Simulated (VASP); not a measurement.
# AcSe (Pm-3m) in VASP: notebook

Runs on AcSe. Level: PBEsol. Tasks: single point.

All numbers are computed with VASP 6.6.1; they aren't measurements. Logs are shortened: lines on timing, memory, paths and dates and some standing lists are left out, and cuts for length are marked.

### 1 The cell of the first run

It takes space group Pm-3m (No. 221, cubic). Conventional cell: a = 3.779 Å, b = 3.779 Å, c = 3.779 Å, α = 90.00°, β = 90.00°, γ = 90.00°. Within 4.3 Å of Ac (site symmetry m-3m) lie 8 Se at 3.27 Å and 6 Ac at 3.78 Å. Within 4.3 Å of Se (site symmetry m-3m) lie 8 Ac at 3.27 Å and 6 Se at 3.78 Å.

### 2 Single point, PBEsol

INCAR reads:

```
PREC = Accurate ; ENCUT = 520
EDIFF = 1E-7 ; ISMEAR = 0
SIGMA = 0.05 ; LREAL = False
LASPH = True ; NELM = 100
ALGO = Normal ; ISIF = 2
LWAVE = False ; LCHARG = True
GGA = PS ; LELF = True
LVHAR = True ; NBANDS = 16
```

KPOINTS reads:

```
regular mesh
0
Gamma
  8 8 8
```

POSCAR reads:

```
AcSe
1.0
    3.7793332923      0.0000000000      0.0000000000
    0.0000000000      3.7793332923      0.0000000000
    0.0000000000      0.0000000000      3.7793332923
Ac Se
1 1
Direct
    0.0000000000      0.0000000000      0.0000000000
    0.5000000000      0.5000000000      0.5000000000
```

Potentials or basis: VASP PAW PBE potentials, release 64 (Ac, Se).

On the command line:

```console
$ cat potpaw_PBE.64/Ac/POTCAR potpaw_PBE.64/Se/POTCAR > POTCAR
$ mpirun -np 1 vasp_std > vasp.out
```

OUTCAR:

```text
PREC = Accurate
   ENCUT = 520
   EDIFF = 1E-7
   ISMEAR = 0
   LREAL = False
   LASPH = True
   NELM = 100
   ISIF = 2
   GGA = PS

 ion  position               nearest neighbor table
   1  0.000  0.000  0.000-
   2  0.500  0.500  0.500-

  LATTYP: Found a simple cubic cell.
 ALAT       =     3.7793332923

  Lattice vectors:

 A1 = (   3.7793332923,   0.0000000000,   0.0000000000)
 A2 = (   0.0000000000,   3.7793332923,   0.0000000000)
 A3 = (   0.0000000000,   0.0000000000,   3.7793332923)

Analysis of symmetry for initial positions (statically):
=====================================================================
 Subroutine PRICEL returns:
 Original cell was already a primitive cell.

 Routine SETGRP: Setting up the symmetry group for a
 simple cubic supercell.

 Subroutine GETGRP returns: Found 48 space group operations
 (whereof 48 operations were pure point group operations)
 out of a pool of 48 trial point group operations.

The static configuration has the point symmetry O_h .

Analysis of symmetry for dynamics (positions and initial velocities):
=====================================================================
 Subroutine PRICEL returns:
 Original cell was already a primitive cell.

 Routine SETGRP: Setting up the symmetry group for a
 simple cubic supercell.

 Subroutine GETGRP returns: Found 48 space group operations
 (whereof 48 operations were pure point group operations)
 out of a pool of 48 trial point group operations.

The dynamic configuration has the point symmetry O_h .

 Subroutine INISYM returns: Found 48 space group operations
 (whereof 48 operations are pure point group operations),
 and found     1 'primitive' translations

----------------------------------------------------------------------------------------

                                     Primitive cell

  volume of cell :      53.9816

  direct lattice vectors                    reciprocal lattice vectors
     3.779333292  0.000000000  0.000000000     0.264596934  0.000000000  0.000000000
     0.000000000  3.779333292  0.000000000     0.000000000  0.264596934  0.000000000
     0.000000000  0.000000000  3.779333292     0.000000000  0.000000000  0.264596934

  length of vectors
     3.779333292  3.779333292  3.779333292     0.264596934  0.264596934  0.264596934

  position of ions in fractional coordinates (direct lattice)
     0.000000000  0.000000000  0.000000000
     0.500000000  0.500000000  0.500000000

  ion indices of the primitive-cell ions
   primitive index   ion index
                 1           1
                 2           2

----------------------------------------------------------------------------------------

 KPOINTS: regular mesh

Automatic generation of k-mesh.
 Grid dimensions read from file:
 generate k-points for:    8    8    8

 Generating k-lattice:

  Cartesian coordinates                     Fractional coordinates (reciprocal lattice)
     0.033074617  0.000000000  0.000000000     0.125000000  0.000000000  0.000000000
     0.000000000  0.033074617  0.000000000     0.000000000  0.125000000  0.000000000
     0.000000000  0.000000000  0.033074617     0.000000000  0.000000000  0.125000000

  Length of vectors
     0.033074617  0.033074617  0.033074617

  Shift w.r.t. Gamma in fractional coordinates (k-lattice)
     0.000000000  0.000000000  0.000000000

 Subroutine IBZKPT returns following result:
 ===========================================

 Found     35 irreducible k-points:

 Following reciprocal coordinates:
            Coordinates               Weight
  0.000000  0.000000  0.000000      1.000000
  0.125000  0.000000  0.000000      6.000000
  0.250000  0.000000  0.000000      6.000000
  0.375000  0.000000  0.000000      6.000000
  0.500000  0.000000  0.000000      3.000000
  0.125000  0.125000  0.000000     12.000000
[... 16 lines left out ...]
  0.375000  0.375000  0.125000     24.000000
  0.500000  0.375000  0.125000     24.000000
 [... further k-points ...]
   k-points           NKPTS =     35   k-points in BZ     NKDIM =     35   number of bands    NBANDS=     16
   number of dos      NEDOS =    301   number of ions     NIONS =      2
   total plane-waves  NPLWV =  21952
   dimension x,y,z NGX =    28 NGY =   28 NGZ =   28
   dimension x,y,z NGXF=    56 NGYF=   56 NGZF=   56
   ions per type =               1   1
   NGX,Y,Z   is equivalent  to a cutoff of  12.32, 12.32, 12.32 a.u.
   NGXF,Y,Z  is equivalent  to a cutoff of  24.63, 24.63, 24.63 a.u.
 SYSTEM =  unknown system
   PREC   = accura    normal or accurate (medium, high low for compatibility)
   ISTART =      0    job   : 0-new  1-cont  2-samecut
   ICHARG =      2    charge: 1-file 2-atom 10-const
   ISPIN  =      1    spin polarized calculation?
   LNONCOLLINEAR =      F non collinear calculations
   LSORBIT =      F    spin-orbit coupling
   LASPH  =      T    aspherical Exc in radial PAW
   ENCUT  =  520.0 eV  38.22 Ry    6.18 a.u.   7.03  7.03  7.03*2*pi/ulx,y,z
   NELM   =    100;   NELMIN=  2; NELMDL= -5     # of ELM steps
   EDIFF  = 0.1E-06   stopping-criterion for ELM
   LREAL  =      F    real-space projection
   EDIFFG = 0.1E-05   stopping-criterion for IOM
   NSW    =      0    number of steps for IOM
   IBRION =     -1    ionic relax: 0-MD 1-quasi-New 2-CG
   NFREE  =      0    steps in history (QN), initial steepest desc. (CG)
   ISIF   =      2    stress and relaxation
   ISYM   =      2    0-nonsym 1-usesym 2-fastsym
   POTIM  = 0.5000    time-step for ionic-motion
   TEBEG  =    0.0;   TEEND  =   0.0 temperature during run
   PSTRESS=    0.0 pullay stress
   NELECT =      17.0000    total number of electrons
   NUPDOWN=      -1.0000    fix difference up-down
   EMIN   =  10.00;   EMAX   =-10.00  energy-range for DOS
[... 5 lines left out ...]
     AMIX     =   0.40;   BMIX     =  1.00
     AMIX_MAG =   1.60;   BMIX_MAG =  1.00
  volume/ion in A,a.u.               =      26.99       182.14
  Fermi-wavevector in a.u.,A,eV,Ry     =   1.113805  2.104787 16.878874  1.240562
  Thomas-Fermi vector in A             =   2.250394
   LORBIT       =      0    0 simple, 1 ext, 2 COOP (PROOUT), +10 PAW based schemes
   GGA     = PS    functional components
   LHFCALC =     F    Hartree Fock is set to
   AEXX    =    0.0000 exact exchange contribution
   IVDW    =     0    specifies the selected vdW correction
   LEPSILON=     F    determine dielectric tensor
   LRPA    =     F    only Hartree local field effects (RPA)
 non-spin polarized calculation
 Gauss-broadening in eV      SIGMA  =   0.05
  energy-cutoff  :      520.00
  volume of cell :       53.98
 maximum number of plane-waves:      1472
   NGX = 15   NGY = 15   NGZ = 15

 number of electron      17.0000003 magnetization

 Free energy of the ion-electron system (eV)
  ---------------------------------------------------
  ext. energy  EPLUGINS =         0.00000000
  ---------------------------------------------------
  free energy    TOTEN  =       -11.77741789 eV

  energy without entropy =      -11.77462287  energy(sigma->0) =      -11.77602038

 E-fermi :   8.0621     XC(G=0): -10.6744

 val. band max:        8.0128153683   @ k =   0.2500   0.2500   0.0000
 cond. band min:       8.0777219499   @ k =   0.5000   0.2500   0.0000
 fundamental gap:      0.0649065816
 Fermi energy:         8.0621215106

 k-point     1 :       0.0000    0.0000    0.0000
  band No.  band energies     occupation
      1     -27.6648      2.00000
      2      -7.0602      2.00000
      3      -7.0602      2.00000
      4      -7.0602      2.00000
      5      -6.2287      2.00000
      6       5.7220      2.00000
[... 8 lines left out ...]
     15      12.6303      0.00000
     16      12.6303      0.00000

 k-point     2 :       0.1250    0.0000    0.0000
  band No.  band energies     occupation
      1     -27.6551      2.00000
      2      -7.5473      2.00000
      3      -7.0360      2.00000
      4      -7.0360      2.00000
      5      -5.7835      2.00000
      6       4.6987      2.00000
[... 8 lines left out ...]
     15      12.6417      0.00000
     16      13.1769      0.00000

 k-point     3 :       0.2500    0.0000    0.0000
  band No.  band energies     occupation
      1     -27.6316      2.00000
      2      -8.2226      2.00000
      3      -6.9766      2.00000
      4      -6.9766      2.00000
      5      -5.1758      2.00000
      6       3.3053      2.00000
[... 8 lines left out ...]
     15      12.6671      0.00000
     16      13.4897      0.00000

 k-point     4 :       0.3750    0.0000    0.0000
  band No.  band energies     occupation
      1     -27.6079      2.00000
      2      -8.7113      2.00000
      3      -6.9156      2.00000
      4      -6.9156      2.00000
      5      -4.7002      2.00000
      6       2.2619      2.00000
[... 8 lines left out ...]
     15      12.6899      0.00000
     16      13.3325      0.00000

 k-point     5 :       0.5000    0.0000    0.0000
  band No.  band energies     occupation
      1     -27.5980      2.00000
      2      -8.8877      2.00000
      3      -6.8900      2.00000
      4      -6.8900      2.00000
      5      -4.5099      2.00000
      6       1.8686      2.00000
[... 8 lines left out ...]
     15      12.6985      0.00000
     16      13.5867      0.00000

 k-point     6 :       0.1250    0.1250    0.0000
  band No.  band energies     occupation
      1     -27.6455      2.00000
      2      -7.6705      2.00000
      3      -7.2350      2.00000
      4      -7.0126      2.00000
      5      -5.5036      2.00000
      6       4.3591      2.00000
[... 8 lines left out ...]
     15      12.9632      0.00000
     16      13.2469      0.00000
[... 267 lines left out ...]
 k-point    21 :       0.3750    0.2500    0.1250
  band No.  band energies     occupation
      1     -27.5671      2.00000
      2      -8.3534      2.00000
      3      -7.5930      2.00000
      4      -7.0516      2.00000
      5      -4.9884      2.00000
      6       3.1731      2.00000
[... 8 lines left out ...]
     15      12.7324      0.00000
     16      13.1181      0.00000

 k-point    22 :       0.5000    0.2500    0.1250
  band No.  band energies     occupation
      1     -27.5576      2.00000
      2      -8.4928      2.00000
      3      -7.5301      2.00000
      4      -7.0196      2.00000
      5      -5.0288      2.00000
      6       3.0606      2.00000
[... 8 lines left out ...]
     15      12.4506      0.00000
     16      13.2112      0.00000

 k-point    23 :       0.3750    0.3750    0.1250
  band No.  band energies     occupation
      1     -27.5446      2.00000
      2      -8.1642      2.00000
      3      -7.9466      2.00000
      4      -6.9925      2.00000
      5      -5.2416      2.00000
      6       3.4310      2.00000
[... 8 lines left out ...]
     15      12.9459      0.00000
     16      13.0852      0.00000

 k-point    24 :       0.5000    0.3750    0.1250
  band No.  band energies     occupation
      1     -27.5352      2.00000
      2      -8.2196      2.00000
      3      -7.9294      2.00000
      4      -6.9665      2.00000
      5      -5.3719      2.00000
      6       3.6233      2.00000
[... 8 lines left out ...]
     15      12.9444      0.00000
     16      13.2637      0.00000

 [... further k-points ...]

------------------------ aborting loop because EDIFF is reached ----------------------------------------

  FORCE on cell =-STRESS in cart. coord.  units (eV):
  Direction    XX          YY          ZZ          XY          YZ          ZX
  --------------------------------------------------------------------------------------
  -------------------------------------------------------------------------------------
  Total        0.0367026      0.0367026      0.0367026      0.0000000      0.0000000     -0.0000000
  in kB        1.0893364      1.0893364      1.0893364      0.0000000      0.0000000     -0.0000000
  external PRESSURE =       1.0893364 kB  Pullay stress =       0.0000000 kB

 VOLUME and BASIS-vectors are now :
 -----------------------------------------------------------------------------
  energy-cutoff  :      520.00
  volume of cell :       53.98
      direct lattice vectors                 reciprocal lattice vectors
     3.779333292  0.000000000  0.000000000     0.264596934  0.000000000  0.000000000
     0.000000000  3.779333292  0.000000000     0.000000000  0.264596934  0.000000000
     0.000000000  0.000000000  3.779333292     0.000000000  0.000000000  0.264596934

 POSITION                                       TOTAL-FORCE (eV/Angst)
 -----------------------------------------------------------------------------------
      0.00000      0.00000      0.00000         0.000000      0.000000      0.000000
      1.88967      1.88967      1.88967         0.000000      0.000000      0.000000
 -----------------------------------------------------------------------------------
    total drift:                                0.000000      0.000000      0.000000

  FREE ENERGIE OF THE ION-ELECTRON SYSTEM (eV)
  ---------------------------------------------------
  free  energy   TOTEN  =       -11.7774178941 eV

  energy  without entropy=      -11.7746228670  energy(sigma->0) =      -11.77602038
```

Run time: 26 s. Hardware: 1 thread of Intel Xeon Platinum 8259CL at 2.50GHz (Skylake/Cascade Lake), shared host; peak memory 0.19 GiB.

Results:

```
Free energy            : -11.7774 eV
Pressure               : 0.1 GPa
Band gap on the k mesh : zero (an odd number of electrons rules out a gap without spin polarisation)
```

Caveat: the PAW data sets were made with another functional, which shifts forces and pressure a little; spin-orbit coupling is left out, which moves the levels of the heavy elements; an odd number of electrons without spin polarisation forces a metal; a magnetic or distorted state may lie lower.

### 3 Single point, PBEsol

This run uses another cell than the first one, of 28.90 Å³/atom.

INCAR reads:

```
SYSTEM = AcSe
PREC = Accurate ; ENCUT = 520
EDIFF = 1E-7 ; ISMEAR = 0
SIGMA = 0.05 ; LREAL = .False.
LASPH = .True. ; NELM = 100
ALGO = Normal ; ISIF = 2
LWAVE = .False. ; LCHARG = .False.
GGA = PS ; NBANDS = 16
```

KPOINTS reads:

```
Automatic mesh
0
Gamma
  8 8 8
  0 0 0
```

POSCAR reads:

```
AcSe
1.0
    3.8665384008      0.0000000000      0.0000000000
    0.0000000000      3.8665384008      0.0000000000
    0.0000000000      0.0000000000      3.8665384008
Ac Se
1 1
Direct
    0.0000000000      0.0000000000      0.0000000000
    0.5000000000      0.5000000000      0.5000000000
```

Potentials or basis: VASP PAW PBE potentials, release 64 (Ac, Se).

On the command line:

```console
$ cat potpaw_PBE.64/Ac/POTCAR potpaw_PBE.64/Se/POTCAR > POTCAR
$ mpirun -np 1 vasp_std > vasp.out
```

Run time: 30 s. Hardware: 1 thread of Intel Xeon Platinum 8259CL at 2.50GHz (Skylake/Cascade Lake), shared host; peak memory 0.2 GiB.

Results (log left out):

| Quantity | Value |
| --- | --- |
| Free energy | -11.7275 eV |
| Pressure | -4.0 GPa |
| Band gap on the k mesh | zero (an odd number of electrons rules out a gap without spin polarisation) |

Levels at points of the mesh, in eV from the Fermi level:
| k point | band 6 | band 7 | band 8 | band 9 | band 10 | band 11 | band 12 | band 13 |
| --- | --- | --- | --- | --- | --- | --- | --- | --- |
| (0.00, 0.00, 0.00) | -2.33 | -2.33 | -2.33 | -1.41 | -1.41 | 0.20 | 4.16 | 4.16 |
| (0.50, 0.00, 0.00) | -5.91 | -3.03 | -3.03 | -0.38 | 1.95 | 3.59 | 3.94 | 3.94 |
| (0.50, 0.50, 0.00) | -3.78 | -3.78 | -2.28 | -1.07 | 0.82 | 1.77 | 1.77 | 3.84 |
| (0.50, 0.50, 0.50) | -5.41 | -5.41 | -5.41 | 3.92 | 3.92 | 3.92 | 5.03 | 5.36 |

Caveat: the cell stands under tension; the PAW data sets were made with another functional, which shifts forces and pressure a little; spin-orbit coupling is left out, which moves the levels of the heavy elements; an odd number of electrons without spin polarisation forces a metal; a magnetic or distorted state may lie lower.

The gap in the log of VASP goes by the Fermi energy; the results here count the filled bands.